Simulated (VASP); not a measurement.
A run of VASP 6.6.1 is set up as follows.

INCAR

```
PREC = Accurate
ENCUT = 520
EDIFF = 1E-6
ISMEAR = -1
SIGMA = 0.03
LREAL = F
LASPH = T
NELM = 80
ALGO = Normal
ISIF = 2
LWAVE = F
LCHARG = F
GGA = PE
NBANDS = 17
```

The input KPOINTS:

```
Automatic mesh
0
Gamma
  14 14 14
```

Contents of POSCAR:

```
SnO
1.0
    0.0000000000      2.5156013100      2.5156013100
    2.5156013100      0.0000000000      2.5156013100
    2.5156013100      2.5156013100      0.0000000000
Sn O
1 1
Direct
    0.0000000000      0.0000000000      0.0000000000
    0.5000000000      0.5000000000      0.5000000000
```

Potentials or basis: VASP PAW PBE potentials, release 64 (Sn_d, O).

Launch:

```bash
$ cat potpaw_PBE.64/Sn_d/POTCAR potpaw_PBE.64/O/POTCAR > POTCAR
$ mpirun -np 1 vasp_std > vasp.out
```

(1) Predict the pressure.

(2) Predict the band gap on the k mesh.

Answers

(1) 5.2 GPa.

(2) 0.08 eV, direct.

Caveat: spin-orbit coupling is left out, which moves the levels of the heavy elements.

Time and hardware: the PBE single point behind this (2 atoms in its input) took 39 s on one MPI rank of Intel Xeon 6975P-C (Granite Rapids). The host was shared with other jobs.
